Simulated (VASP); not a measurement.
Here is a VASP 6.6.1 calculation.

Contents of INCAR:

```
ALGO     = Normal         # electronic algorithm
EDIFF    = 1E-6           # SCF threshold, eV
EDIFFG   = -0.005         # ionic threshold
ENCUT    = 600            # plane-wave cutoff, eV
GGA      = PE             # functional
IBRION   = 2              # ionic algorithm
ISIF     = 3              # what is computed and relaxed
ISMEAR   = -1             # smearing method
LASPH    = T              # aspherical terms in the spheres
LCHARG   = F              # write CHGCAR
LREAL    = F              # projectors in reciprocal space
LWAVE    = F              # write WAVECAR
NELM     = 100            # most SCF steps
NSW      = 60             # ionic steps
PREC     = Accurate       # precision mode
SIGMA    = 0.05           # smearing width, eV
```

File KPOINTS:

```
k-points
0
Gamma
  15 15 8
```

File POSCAR:

```
Pt
1.0
    2.8157965965      0.0000000000      0.0000000000
   -1.4078982983      2.4385513845      0.0000000000
    0.0000000000      0.0000000000      4.5615904864
Pt
2
Direct
    0.3333333333      0.6666666667      0.2500000000
    0.6666666667      0.3333333333      0.7500000000
```

Potentials or basis: VASP PAW PBE potentials, release 64 (Pt).

Launch:

```console
$ cat potpaw_PBE.64/Pt/POTCAR > POTCAR
$ mpirun -np 1 vasp_std > vasp.out
```

Predict the band gap on the k mesh.

zero (bands 10 and 11 overlap by 1.23 eV).

Estimate the space group after relaxing (to 0.1 Å).

P6_3/mmc (No. 194).

The path:
| step | energy change (eV) | largest force (eV/Å) | pressure (GPa) | volume (Å³) |
| --- | --- | --- | --- | --- |
| 1 | 0.0000 | 0.0000 | 1.13 | 31.32 |
| 2 | -0.0354 | 0.0000 | -2.83 | 31.81 |
| 3 | -0.0379 | 0.0000 | -3.73 | 31.95 |
| 4 | -0.0297 | 0.0000 | 4.85 | 30.96 |
| 5 | -0.0449 | 0.0000 | -0.46 | 31.54 |
| 6 | -0.0449 | 0.0000 | -0.41 | 31.53 |
| 7 | -0.0451 | 0.0000 | 0.08 | 31.46 |
| 8 | -0.0451 | 0.0000 | 0.02 | 31.47 |

Caveat: spin-orbit coupling is left out, which moves the levels of the heavy elements.

Cost: the PBE cell relaxation behind this (2 atoms in its input) took 3 min of wall time on one MPI rank of Intel Xeon 6975P-C (Granite Rapids). The host was shared, so the time is rough.
